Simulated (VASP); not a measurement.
A run of VASP 6.6.1 is set up as follows.

INCAR

```
SYSTEM = MgZrC
PREC = Accurate ; ENCUT = 520
EDIFF = 1E-7 ; ISMEAR = 0
SIGMA = 0.1 ; LREAL = .False.
LASPH = .True. ; NELM = 60
ALGO = Normal ; ISIF = 2
LWAVE = .False. ; LCHARG = .False.
GGA = PE ; NBANDS = 27
```

KPOINTS

```
Automatic mesh
0
Gamma
  6 4 4
  0 0 0
```

POSCAR

```
MgZrC
1.0
    3.4063110111      0.0000000000      0.0000000000
    0.0000000000      5.3908194016      0.0000000000
    0.0000000000      0.0000000000      5.3302629167
Mg Zr C
2 2 2
Direct
    0.5000000000      0.5864149499      0.4302902726
    0.0000000000      0.4135850501      0.9302902726
    0.5000000000      0.9189768549      0.8887865434
    0.0000000000      0.0810231451      0.3887865434
    0.5000000000      0.2415156114      0.1809633766
    0.0000000000      0.7584843886      0.6809633766
```

Potentials or basis: VASP PAW PBE potentials, release 64 (Mg, Zr_sv, C).

Command:

```sh
$ cat potpaw_PBE.64/Mg/POTCAR potpaw_PBE.64/Zr_sv/POTCAR potpaw_PBE.64/C/POTCAR > POTCAR
$ mpirun -np 1 vasp_std > vasp.out
```

Q: What does it give for the pressure?

A: 0.2 GPa.

Q: Predict the largest force.

A: 0.019 eV/Å.

Q: Estimate the band gap on the k mesh.

A: Zero (bands 18 and 19 overlap by 0.24 eV).

Stress tensor (GPa, compression positive):
```
0.16 0.00 0.00
0.00 0.23 0.00
0.00 0.00 0.31
```

Run time: the PBE single point behind this (6 atoms in its input) needed 52 s on one MPI rank of Intel Xeon 6975P-C (Granite Rapids). The host was shared, so the time is rough.
